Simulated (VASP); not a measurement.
The system is Mg2BeS3.

```
CELL_PARAMETERS angstrom
3.84043 0.00000 0.00000
0.00000 4.41793 0.00000
0.00000 0.00000 7.23006
ATOMIC_POSITIONS crystal
Mg 0.50000 0.00000 0.72716
Mg 0.50000 0.00000 0.27284
Be 0.00000 0.00000 0.50000
S 0.25469 0.50000 0.50000
S 0.74531 0.50000 0.50000
S 0.50000 0.50000 0.00000
```

The cell was generated, and may not be a known phase.

| Item | Value |
| --- | --- |
| Program | VASP 6.6.1 |
| Task | relaxation of cell and atoms |
| Functional | PBE |
| Potentials or basis | VASP PAW PBE potentials, release 64 (Mg, Be, S) |
| Cutoff | 600 eV |
| k mesh | 3 × 3 × 2 |
| Occupations | gaussian, width 0.15 eV |
| Spin | no spin polarisation |

At the start: pressure 6.8 GPa; volume 20.45 Å³/atom.

Question: Where does the relaxation end?

Answer: Over 16 steps the energy falls by 1204.2 meV/atom and the volume is 23.30 Å³/atom (+14.0 %); space group Pmmm (No. 47, to 0.1 Å) before and after.

Step by step:
```
step  energy change (eV)  largest force (eV/Å)  pressure (GPa)  volume (Å³)
   1              0.0000                1.9961            6.76       122.67
   2             -2.6708                1.3913           -3.80       137.26
   3             -3.5526                2.3943           -4.39       155.25
   4             -3.7124                2.8377           -0.05       182.94
   5             -3.9853                3.0034           -2.16       173.62
   6             -5.3201                2.8385           -0.91       168.41
   7             -5.5680                2.4918           -2.07       170.18
   8             -5.5641                2.3402           -2.33       170.83
   9             -6.7701                0.9740           -2.28       155.46
  10             -7.0751                0.3044           -0.62       144.00
  11             -7.0627                0.8027            0.39       136.14
  12             -7.2007                0.5228           -0.31       140.22
  13             -7.2236                0.0185            0.44       138.83
  14             -7.2239                0.0390            0.36       138.97
  15             -7.2245                0.0097           -0.26       140.47
  16             -7.2254                0.0223            0.01       139.80
```

Final structure:
```
CELL_PARAMETERS angstrom
6.33682 0.00000 0.00000
0.00000 3.27654 0.00000
0.00000 0.00000 6.73333
ATOMIC_POSITIONS crystal
Mg 0.50000 0.00000 0.73733
Mg 0.50000 0.00000 0.26267
Be 0.00000 0.00000 0.50000
S 0.23702 0.50000 0.50000
S 0.76298 0.50000 0.50000
S 0.50000 0.50000 0.00000
```

Caveat: the k points lie up to 0.64 Å⁻¹ apart in the final cell; a cell axis changed by over 15 % at a fixed basis, so the end point is rough.

The PBE cell relaxation behind this (6 atoms in its input) needed 7.5 min of wall time on one MPI rank of Intel Xeon 8481C. Launch command: `mpirun -np 1 vasp_std > vasp.out`. The host was shared with other jobs, which can slow a run.
